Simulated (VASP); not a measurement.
Input of a VASP 6.6.1 run:

The input INCAR:

```
SYSTEM = Cu
PREC = Accurate ; ENCUT = 520
EDIFF = 1E-6 ; ISMEAR = -1
SIGMA = 0.01 ; LREAL = .FALSE.
LASPH = .TRUE. ; NELM = 200
ALGO = Normal ; ISIF = 2
LWAVE = .FALSE. ; LCHARG = .FALSE.
ISPIN = 2 ; MAGMOM = 1
LORBIT = 11 ; LMAXMIX = 4
GGA = RP ; ISYM = 0
NBANDS = 16 ; GGA_COMPAT = .FALSE.
```

Contents of KPOINTS:

```
Automatic mesh
0
G
  1 1 1
  0 0 0
```

The input POSCAR:

```
Cu
1.0
   14.0000000000      0.0000000000      0.0000000000
    0.0000000000     14.4000000000      0.0000000000
    0.0000000000      0.0000000000     14.8000000000
Cu
1
Direct
    0.5000000000      0.5000000000      0.5000000000
```

Potentials or basis: VASP PAW PBE potentials, release 64 (Cu).

Command:

```console
$ cat potpaw_PBE.64/Cu/POTCAR > POTCAR
$ mpirun -np 1 vasp_gam > vasp.out
```

Problem. Predict the pressure.

Solution. 0.0 GPa.

Problem. Estimate the net moment.

Solution. 1.00 μB per cell.

Problem. Predict the band gap on the k mesh.

Solution. 0.81 eV.

Caveat: the PAW data sets were made with another functional, which shifts forces and pressure a little.

Timing: the RPBE single point behind this took 7.6 min (wall time) on one MPI rank of Intel Xeon (Emerald Rapids). The host was shared, so the time is rough.
